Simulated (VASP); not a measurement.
# Fe (Im-3m) in VASP: single point with r2SCAN

Aim: the single point of Fe with r2SCAN.

All numbers are computed with VASP 6.6.1; they aren't measurements. Logs are shortened: lines on timing, memory, paths and dates and some standing lists are left out, and cuts for length are marked.

**1. The cell of the first run**

Symmetry: Im-3m, No. 229, cubic system. Conventional cell: a = 2.917 Å, b = 2.917 Å, c = 2.917 Å, α = 90.00°, β = 90.00°, γ = 90.00°. Fe (site symmetry m-3m) has 14 Fe at 2.53 to 2.92 Å within 3.3 Å.

**2. Single point, r2SCAN**

The input, POSCAR:

```
Fe
1.0
   -1.4583870000      1.4583870000      1.4583870000
    1.4583870000     -1.4583870000      1.4583870000
    1.4583870000      1.4583870000     -1.4583870000
Fe
1
Direct
    0.0000000000      0.0000000000      0.0000000000
```

The input, INCAR.step1:

```
PREC = Accurate ; ENCUT = 660
ISMEAR = -1 ; SIGMA = 0.1
LREAL = F ; LASPH = T
NELM = 120 ; NBANDS = 10
GGA = PE ; ALGO = Normal
EDIFF = 1E-5 ; LWAVE = T
LCHARG = F ; GGA_COMPAT = F
```

The input, INCAR.step2:

```
PREC = Accurate ; ENCUT = 660
EDIFF = 1E-6 ; ISMEAR = -1
SIGMA = 0.1 ; LREAL = F
LASPH = T ; NELM = 120
ALGO = Normal ; ISIF = 2
LWAVE = F ; LCHARG = T
METAGGA = R2SCAN ; LMIXTAU = T
LELF = T ; LVHAR = T
NBANDS = 10 ; ISTART = 1
GGA_COMPAT = F
```

The input, KPOINTS:

```
Automatic mesh
0
Gamma
  16 16 16
```

Potentials or basis: VASP PAW PBE potentials, release 64 (Fe).

Run with:

```sh
> cat potpaw_PBE.64/Fe/POTCAR > POTCAR
> cp INCAR.step1 INCAR
> mpirun -np 1 vasp_std > vasp.out
> cp INCAR.step2 INCAR
> mpirun -np 1 vasp_std > vasp.out
```

OUTCAR:

```text
PREC = Accurate
   ENCUT = 660
   EDIFF = 1E-6
   ISMEAR = -1
   LREAL = F
   LASPH = T
   NELM = 120
   ISIF = 2
   METAGGA = R2SCAN
   ISTART = 1

 ion  position               nearest neighbor table
   1  0.000  0.000  0.000-

  LATTYP: Found a body centered cubic cell.
 ALAT       =     2.9167740000

  Lattice vectors:

 A1 = (  -1.4583870000,   1.4583870000,   1.4583870000)
 A2 = (   1.4583870000,  -1.4583870000,   1.4583870000)
 A3 = (   1.4583870000,   1.4583870000,  -1.4583870000)

Analysis of symmetry for initial positions (statically):
=====================================================================
 Subroutine PRICEL returns:
 Original cell was already a primitive cell.

 Routine SETGRP: Setting up the symmetry group for a
 body centered cubic supercell.

 Subroutine GETGRP returns: Found 48 space group operations
 (whereof 48 operations were pure point group operations)
 out of a pool of 48 trial point group operations.

The static configuration has the point symmetry O_h .

Analysis of symmetry for dynamics (positions and initial velocities):
=====================================================================
 Subroutine PRICEL returns:
 Original cell was already a primitive cell.

 Routine SETGRP: Setting up the symmetry group for a
 body centered cubic supercell.

 Subroutine GETGRP returns: Found 48 space group operations
 (whereof 48 operations were pure point group operations)
 out of a pool of 48 trial point group operations.

The dynamic configuration has the point symmetry O_h .

 Subroutine INISYM returns: Found 48 space group operations
 (whereof 48 operations are pure point group operations),
 and found     1 'primitive' translations

----------------------------------------------------------------------------------------

                                     Primitive cell

  volume of cell :      12.4073

  direct lattice vectors                    reciprocal lattice vectors
    -1.458387000  1.458387000  1.458387000     0.000000000  0.342844526  0.342844526
     1.458387000 -1.458387000  1.458387000     0.342844526  0.000000000  0.342844526
     1.458387000  1.458387000 -1.458387000     0.342844526  0.342844526  0.000000000

  length of vectors
     2.526000381  2.526000381  2.526000381     0.484855379  0.484855379  0.484855379

  position of ions in fractional coordinates (direct lattice)
     0.000000000  0.000000000  0.000000000
[... 79 lines left out ...]
   NSW    =      0    number of steps for IOM
   IBRION =     -1    ionic relax: 0-MD 1-quasi-New 2-CG
   NFREE  =      0    steps in history (QN), initial steepest desc. (CG)
   ISIF   =      2    stress and relaxation
   ISYM   =      2    0-nonsym 1-usesym 2-fastsym
   POTIM  = 0.5000    time-step for ionic-motion
   TEBEG  =    0.0;   TEEND  =   0.0 temperature during run
   PSTRESS=    0.0 pullay stress
   NELECT =       8.0000    total number of electrons
   NUPDOWN=      -1.0000    fix difference up-down
   EMIN   =  10.00;   EMAX   =-10.00  energy-range for DOS
   EFERMI =   0.00;   METHOD = LEGACY
   ISMEAR =    -1;   SIGMA  =   0.10  broadening in eV -4-tet -1-fermi 0-gaus
   EFERMI_NEDOS =   21; number of points for ismear=-14 and -15
   IALGO  =     38    algorithm
   IMIX   =      4    mixing-type and parameters
     AMIX     =   0.40;   BMIX     =  1.00
     AMIX_MAG =   1.60;   BMIX_MAG =  1.00
  volume/ion in A,a.u.               =      12.41        83.73
  Fermi-wavevector in a.u.,A,eV,Ry     =   1.414312  2.672663 27.215459  2.000280
  Thomas-Fermi vector in A             =   2.535868
   LORBIT       =      0    0 simple, 1 ext, 2 COOP (PROOUT), +10 PAW based schemes
   METAGGA = R2SCAN    functional components
   LHFCALC =     F    Hartree Fock is set to
   AEXX    =    0.0000 exact exchange contribution
   IVDW    =     0    specifies the selected vdW correction
   LEPSILON=     F    determine dielectric tensor
   LRPA    =     F    only Hartree local field effects (RPA)
 non-spin polarized calculation
  energy-cutoff  :      660.00
  volume of cell :       12.41
 maximum number of plane-waves:       490
 NGX is ok and might be reduce to    24

 number of electron       8.0000000 magnetization

 Free energy of the ion-electron system (eV)
  ---------------------------------------------------
  ext. energy  EPLUGINS =         0.00000000
  ---------------------------------------------------
  free energy    TOTEN  =       -13.04356883 eV

  energy without entropy =      -12.92004297  energy(sigma->0) =      -12.98180590

 E-fermi :   4.8865     XC(G=0): -13.7422

 val. band max:        4.8820272069   @ k =   0.4375   0.0625   0.0625
 cond. band min:       4.8869212887   @ k =  -0.3750  -0.3750   0.0625
 fundamental gap:      0.0048940818
 Fermi energy:         4.8865007112

 k-point     1 :       0.0000    0.0000    0.0000
  band No.  band energies     occupation
      1      -3.5047      2.00000
      2       3.3488      2.00000
      3       3.3488      2.00000
      4       3.3488      2.00000
      5       4.9197      0.83557
      6       4.9197      0.83555
      7      30.0066      0.00000
      8      30.0066      0.00000
      9      30.0066      0.00000
     10      34.7835      0.00000
[... 287 lines left out ...]
 k-point    24 :       0.2500    0.1875    0.0000
  band No.  band energies     occupation
      1       0.8382      2.00000
      2       2.4939      2.00000
      3       2.8223      2.00000
      4       4.6447      1.83636
      5       5.1453      0.13979
      6       6.3442      0.00000
      7      16.9009      0.00000
      8      18.9909      0.00000
      9      25.0430      0.00000
     10      30.6815      0.00000

 [... further k-points ...]

------------------------ aborting loop because EDIFF is reached ----------------------------------------

  FORCE on cell =-STRESS in cart. coord.  units (eV):
  Direction    XX          YY          ZZ          XY          YZ          ZX
  --------------------------------------------------------------------------------------
  -------------------------------------------------------------------------------------
  Total       -2.8209527     -2.8209527     -2.8209527      0.0000000      0.0000000     -0.0000000
  in kB     -364.2738873   -364.2738873   -364.2738873      0.0000000      0.0000000     -0.0000000
  external PRESSURE =    -364.2738873 kB  Pullay stress =       0.0000000 kB

 VOLUME and BASIS-vectors are now :
 -----------------------------------------------------------------------------
  energy-cutoff  :      660.00
  volume of cell :       12.41
      direct lattice vectors                 reciprocal lattice vectors
    -1.458387000  1.458387000  1.458387000     0.000000000  0.342844526  0.342844526
     1.458387000 -1.458387000  1.458387000     0.342844526  0.000000000  0.342844526
     1.458387000  1.458387000 -1.458387000     0.342844526  0.342844526  0.000000000

 POSITION                                       TOTAL-FORCE (eV/Angst)
 -----------------------------------------------------------------------------------
      0.00000      0.00000      0.00000         0.000000     -0.000000      0.000000
 -----------------------------------------------------------------------------------
    total drift:                               -0.000000      0.000000      0.000000

  FREE ENERGIE OF THE ION-ELECTRON SYSTEM (eV)
  ---------------------------------------------------
  free  energy   TOTEN  =       -13.0435688314 eV

  energy  without entropy=      -12.9200429734  energy(sigma->0) =      -12.98180590
```

OUTCAR.step1:

```text
PREC = Accurate
   ENCUT = 660
   ISMEAR = -1
   LREAL = F
   LASPH = T
   NELM = 120
[... 526 lines left out ...]

 POSITION                                       TOTAL-FORCE (eV/Angst)
 -----------------------------------------------------------------------------------
      0.00000      0.00000      0.00000        -0.000000     -0.000000      0.000000
 -----------------------------------------------------------------------------------
    total drift:                               -0.000000      0.000000      0.000000

  FREE ENERGIE OF THE ION-ELECTRON SYSTEM (eV)
  ---------------------------------------------------
  free  energy   TOTEN  =        -7.6135063296 eV

  energy  without entropy=       -7.4809502549  energy(sigma->0) =       -7.54722829
```

OSZICAR.step1:

```text
N       E                     dE             d eps       ncg     rms          rms(c)
DAV:   1     0.219275190683E+02    0.21928E+02   -0.50404E+03  2948   0.122E+03
DAV:   2    -0.844211186189E+01   -0.30370E+02   -0.29093E+02  2928   0.145E+02
DAV:   3    -0.915429805378E+01   -0.71219E+00   -0.70383E+00  3270   0.274E+01
DAV:   4    -0.915760393082E+01   -0.33059E-02   -0.33049E-02  3156   0.173E+00
DAV:   5    -0.915762888886E+01   -0.24958E-04   -0.24957E-04  3196   0.145E-01    0.103E+01
DAV:   6    -0.783979439156E+01    0.13178E+01   -0.16251E+01  3152   0.594E+01    0.381E+00
DAV:   7    -0.762984486644E+01    0.20995E+00   -0.17049E+00  3172   0.180E+01    0.799E-01
DAV:   8    -0.761685938281E+01    0.12985E-01   -0.20571E-02  4342   0.152E+00    0.292E-01
DAV:   9    -0.761349496301E+01    0.33644E-02   -0.23376E-03  3512   0.331E-01    0.668E-02
DAV:  10    -0.761350795013E+01   -0.12987E-04   -0.16652E-05  2404   0.329E-02    0.439E-02
DAV:  11    -0.761350632958E+01    0.16205E-05   -0.11485E-06  1522   0.126E-02
   1 F= -.76135063E+01 E0= -.75472283E+01  d E =-.132556E+00
```

It took 55 s on 1 thread of Intel Xeon 8481C, shared host; peak memory 0.16 GiB.

What came out:

```yaml
Free_energy: -13.0436 eV
Pressure: -36.4 GPa
Band_gap_on_the_k_mesh: zero (bands 4 and 5 overlap by 1.58 eV)
```

Levels at points of the mesh, in eV from the Fermi level:
| k point | band 2 | band 3 | band 4 | band 5 | band 6 | band 7 |
| --- | --- | --- | --- | --- | --- | --- |
| (0.00, 0.00, 0.00) | -1.54 | -1.54 | -1.54 | 0.03 | 0.03 | 25.12 |
| (0.50, 0.00, 0.00) | -2.59 | -0.04 | 0.22 | 0.39 | 0.98 | 7.32 |
| (0.50, 0.50, 0.50) | -3.75 | 0.73 | 0.73 | 0.73 | 9.81 | 9.81 |

Caveat: the cell stands under tension; the PAW data sets were made with another functional, which shifts forces and pressure a little; the run has no spin polarisation. Spin polarisation is off, so any magnetic state and its effect on volume and gap are missing.
